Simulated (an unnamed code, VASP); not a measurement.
# YN in VASP and in the unnamed code

Contents of INCAR:

```
SYSTEM = YN
ALGO = Normal ; EDIFF = 1E-6
ENCUT = 600 ; GGA = PS
GGA_COMPAT = .FALSE. ; ISIF = 2
ISMEAR = -1 ; LASPH = .TRUE.
LCHARG = .FALSE. ; LREAL = .FALSE.
LWAVE = .FALSE. ; NBANDS = 15
NELM = 120 ; PREC = Accurate
SIGMA = 0.05
```

Contents of KPOINTS:

```
k-points
0
G
  9 9 9
  0 0 0
```

The input POSCAR:

```
YN
1.0
    0.0000000000      2.4705892062      2.4705892062
    2.4705892062      0.0000000000      2.4705892062
    2.4705892062      2.4705892062      0.0000000000
Y N
1 1
Direct
    0.0000000000      0.0000000000      0.0000000000
    0.5000000000      0.5000000000      0.5000000000
```

input.yaml

```yaml
crystal:
  lattice:
    - [0.0, 2.4705892062, 2.4705892062]
    - [2.4705892062, 0.0, 2.4705892062]
    - [2.4705892062, 2.4705892062, 0.0]
  atoms:
    - { symbol: "Y", position: [0.0, 0.0, 0.0] }
    - { symbol: "N", position: [0.5, 0.5, 0.5] }
hamiltonian:
  xc: pbesol
  pseudopotentials: { kind: paw }
kpoints:
  mp_grid: { grid: [9, 9, 9] }
scf:
  occupations: { method: fermi_dirac, width: 0.05 }
output:
  forces: true
  stress: true
  eigenvalues: true
  write_density: true
  write_potential: true
  elf: true
  volumetric_format: npy
```

Alike in both runs: task single point; functional PBEsol; k mesh 9 × 9 × 9; occupations fermi-dirac, width 0.05 eV; no spin polarisation.

|  | VASP | unnamed code |
| --- | --- | --- |
| version | VASP 6.6.1 | unnamed code |
| potentials or method | VASP PAW PBE potentials, release 64 (Y_sv, N) | unnamed-code PAW |
| plane-wave cutoff (eV) | 600 | 420 |
| valence electrons in the cell | 16 | 16 |

VASP gave:

| Quantity | Value |
| --- | --- |
| gap on the k mesh at the Fermi level (eV) | 0.22 |
| least direct gap on the mesh (eV) | 0.65 |
| pressure (GPa) | -8.1 |

What did the unnamed code give for the same quantities?

gap on the k mesh at the Fermi level (eV): 0.23; least direct gap on the mesh (eV): 0.66; pressure (GPa): -8.0.

VASP's potentials were made for PBE, not for PBEsol.

Noted on the unnamed code's run: odd divisions of the mesh miss points on the zone boundary, where band edges often lie, so the gap on the mesh can be too wide.

How long it took:

- unnamed code: 0.92 s of wall time on 2 threads of an Intel Xeon Platinum 8259CL (Skylake/Cascade Lake), started by `dft run input.yaml --threads 2 --pin off --max-ram 5632MiB --backend cpu --events-out ev --progress --plain --runs-dir out`.

Each run was timed once on a shared host, so it is rough. A time includes anything else that the run computed. The unnamed code was a development build.
